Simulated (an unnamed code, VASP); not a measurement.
**Si3C: VASP beside the unnamed code**

The input INCAR:

```
SYSTEM = Si3C
PREC = Accurate
ENCUT = 600
EDIFF = 1E-6
ISMEAR = 0
SIGMA = 0.1
LREAL = .FALSE.
LASPH = .TRUE.
NELM = 100
ALGO = Normal
ISIF = 3
LWAVE = .FALSE.
LCHARG = .FALSE.
GGA = PE
IBRION = 2
NSW = 90
EDIFFG = -0.04
```

KPOINTS

```
regular mesh
0
G
  3 3 4
  0 0 0
```

File POSCAR:

```
Si3C
1.0
    5.9216623400      0.0000000000      0.0000000000
   -2.9608311700      5.1283100100      0.0000000000
    0.0000000000      0.0000000000      4.2779648000
Si C
6 2
Direct
    0.2692469100      0.1346234500      0.7500000000
    0.8653765500      0.1346234500      0.7500000000
    0.8653765500      0.7307530900      0.7500000000
    0.7307530900      0.8653765500      0.2500000000
    0.1346234500      0.8653765500      0.2500000000
    0.1346234500      0.2692469100      0.2500000000
    0.6666666700      0.3333333300      0.2500000000
    0.3333333300      0.6666666700      0.7500000000
```

Input for the unnamed code:

```yaml
crystal:
  lattice:
    - [5.92166234, 0.0, 0.0]
    - [-2.96083117, 5.12831001, 0.0]
    - [0.0, 0.0, 4.2779648]
  atoms:
    - { symbol: Si, position: [0.26924691, 0.13462345, 0.75] }
    - { symbol: Si, position: [0.86537655, 0.13462345, 0.75] }
    - { symbol: Si, position: [0.86537655, 0.73075309, 0.75] }
    - { symbol: Si, position: [0.73075309, 0.86537655, 0.25] }
    - { symbol: Si, position: [0.13462345, 0.86537655, 0.25] }
    - { symbol: Si, position: [0.13462345, 0.26924691, 0.25] }
    - { symbol: C, position: [0.66666667, 0.33333333, 0.25] }
    - { symbol: C, position: [0.33333333, 0.66666667, 0.75] }
basis:
  ecutwfc: 420
kpoints:
  mp_grid: { grid: [3, 3, 4] }
hamiltonian:
  xc: pbe
scf:
  occupations: { method: gaussian, width: 0.1 }
  lower_state_search: "off"
output:
  forces: true
  stress: true
  eigenvalues: true
relax:
  adjacent_minimum: "off"
  f_tol: 0.04
  max_steps: 70
  cell: { stress_tol: 0.4 }
```

Change from the starting cell: species swapped into the KSn3 type (P6_3/mmc, No. 194).

Alike in both runs: task relaxation of cell and atoms; functional PBE; k mesh 3 × 3 × 4; occupations gaussian, width 0.1 eV; no spin polarisation.

```csv
,VASP,unnamed code
version,VASP 6.6.1,unnamed code
potentials or method,"VASP PAW PBE potentials, release 64 (Si, C), cutoff 600 eV","scalar-relativistic, plane waves, PAW"
valence electrons in the cell,32,32
```

```tsv
	VASP	unnamed code	unnamed code less VASP
gap on the k mesh at the Fermi level, each at its own relaxed structure (eV)	none	none	-
relaxed volume (Å³/atom)	12.62	12.60	-0.015
relaxed cell length with the largest relative difference (Å)	3.844	2.799	-1.0445
```

A gap of «none» marks a metal or a gap that the smearing closes. One of these differences is far larger than is usual between the two programs; its cause wasn't traced.

The k mesh is coarse, so the values compare programs but aren't converged. Noted on VASP's run: the volume moved by over 15 %.

Run times:

|  | VASP | unnamed code |
| --- | --- | --- |
| wall time | not given | 40 s |
| run on | 1 core | 1 thread |
| processor | Intel Xeon 8259CL | Arm Neoverse V1 |
| launch command | `mpirun -np 1 vasp_std > vasp.out` | `dft run input.yaml --threads 1 --pin off --max-ram 2048MiB --backend cpu --events-out ev --progress --plain --runs-dir out` |

Each time is that of a single run on a shared host, so it is rough. The unnamed code's time covers its whole relaxation, of 17 steps. The unnamed code was a development build.
